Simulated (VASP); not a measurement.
## Si3N4: electric field gradients with r2SCAN

Crystal: Si3N4.

```
Si N
1.0
     7.75224    0.00000    0.00000
    -3.87612    6.71364    0.00000
     0.00000    0.00000    5.61885
Si N
12 16
Direct
  0.08184 0.56959 0.19640
  0.48775 0.91816 0.19640
  0.91377 0.16719 0.98848
  0.56959 0.08184 0.69640
  0.08623 0.25342 0.48848
  0.16719 0.91377 0.48848
  0.43041 0.51224 0.19640
  0.74658 0.83281 0.48848
  0.91816 0.48775 0.69640
  0.51224 0.43041 0.69640
  0.83281 0.74658 0.98848
  0.25342 0.08623 0.98848
  0.34445 0.39000 0.46907
  0.04555 0.65555 0.46907
  0.39000 0.34445 0.96907
  0.61000 0.95445 0.46907
  0.00000 0.00000 0.98901
  0.99638 0.31473 0.73485
  0.00000 0.00000 0.48901
  0.66667 0.33333 0.64075
  0.68165 0.68527 0.23485
  0.65555 0.04555 0.96907
  0.95445 0.61000 0.96907
  0.33333 0.66667 0.14075
  0.00362 0.31835 0.23485
  0.31835 0.00362 0.73485
  0.68527 0.68165 0.73485
  0.31473 0.99638 0.23485
```

```yaml
Program: VASP 6.6.1
Task: electric field gradients
Functional: r2SCAN
Potentials_or_basis: VASP PAW PBE potentials, release 64 (Si, N)
Cutoff: 520 eV
k_mesh: 4 × 4 × 5
Occupations: fermi-dirac, width 0.02 eV
Spin: no spin polarisation
Dipole_correction: no
Further_INCAR_settings: LREAL = Auto; ALGO = Normal; EDIFF = 1e-08; NBANDS = 84
```

```
Pressure               : -0.1 GPa
Largest force          : 0.059 eV/Å
Band gap on the k mesh : 5.34 eV, indirect (least direct gap 5.40 eV)
```

Forces in eV/Å, atoms in the order of the input:
```
Si   0.053  0.021 -0.017
Si  -0.008 -0.056 -0.017
Si   0.022  0.011  0.003
Si  -0.008  0.056 -0.017
Si  -0.021 -0.013  0.003
Si  -0.001  0.025  0.003
Si  -0.045  0.035 -0.017
Si   0.022 -0.011  0.003
Si  -0.045 -0.035 -0.017
Si   0.053 -0.021 -0.017
Si  -0.021  0.013  0.003
Si  -0.001 -0.025  0.003
N    0.029  0.018  0.011
N    0.001 -0.034  0.011
N    0.001  0.034  0.011
N   -0.030  0.016  0.011
N    0.000  0.000  0.005
N    0.024  0.007 -0.005
N    0.000  0.000  0.005
N    0.000  0.000  0.018
N    0.024 -0.007 -0.005
N   -0.030 -0.016  0.011
N    0.029 -0.018  0.011
N    0.000  0.000  0.018
N   -0.018 -0.017 -0.005
N   -0.006 -0.024 -0.005
N   -0.018  0.017 -0.005
N   -0.006  0.024 -0.005
```

Levels at points of the mesh, in eV from the valence-band top:
```
           k point  band 60  band 61  band 62  band 63  band 64  band 65  band 66  band 67  band 68  band 69
(0.00, 0.00, 0.00)    -0.75    -0.75    -0.73    -0.37    -0.06     5.34     5.34     5.62     6.11     6.11
(0.50, 0.00, 0.00)    -1.04    -0.87    -0.70    -0.56     0.00     5.64     5.93     6.04     6.36     6.53
```

Electric field gradients, principal values (V/Å²):
| atom | least | middle | greatest (by size) |
| --- | --- | --- | --- |
| 1 Si | 1.281 | 13.547 | -14.829 |
| 2 Si | 1.281 | 13.547 | -14.829 |
| 3 Si | -1.488 | -7.754 | 9.242 |
| 4 Si | 1.281 | 13.547 | -14.829 |
| 5 Si | -1.488 | -7.754 | 9.242 |
| 6 Si | -1.488 | -7.754 | 9.242 |
| 7 Si | 1.281 | 13.548 | -14.829 |
| 8 Si | -1.488 | -7.754 | 9.242 |
| 9 Si | 1.281 | 13.547 | -14.829 |
| 10 Si | 1.281 | 13.548 | -14.829 |
| 11 Si | -1.488 | -7.754 | 9.242 |
| 12 Si | -1.488 | -7.754 | 9.242 |
| 13 N | 18.747 | 23.152 | -41.899 |
| 14 N | 18.747 | 23.152 | -41.899 |
| 15 N | 18.747 | 23.152 | -41.899 |
| 16 N | 18.747 | 23.152 | -41.900 |
| 17 N | 26.401 | 26.402 | -52.803 |
| 18 N | 18.060 | 22.929 | -40.989 |
| 19 N | 26.401 | 26.402 | -52.803 |
| 20 N | 17.056 | 17.057 | -34.113 |
| 21 N | 18.059 | 22.929 | -40.988 |
| 22 N | 18.747 | 23.152 | -41.899 |
| 23 N | 18.747 | 23.152 | -41.900 |
| 24 N | 17.056 | 17.057 | -34.113 |
| 25 N | 18.059 | 22.929 | -40.988 |
| 26 N | 18.059 | 22.929 | -40.988 |
| 27 N | 18.059 | 22.929 | -40.988 |
| 28 N | 18.060 | 22.929 | -40.989 |

Wall time 63 min on 1 thread of AMD EPYC 7R43 64-Core Processor (Zen 3), on a shared host, peak memory 0.46 GiB.

Caveat: without QUAD_EFG the Cq values of the log hold for a quadrupole moment of 1 mb, not for the nuclei; the PAW data sets were made with another functional, which shifts forces and pressure a little. A k mesh can miss the band edges.
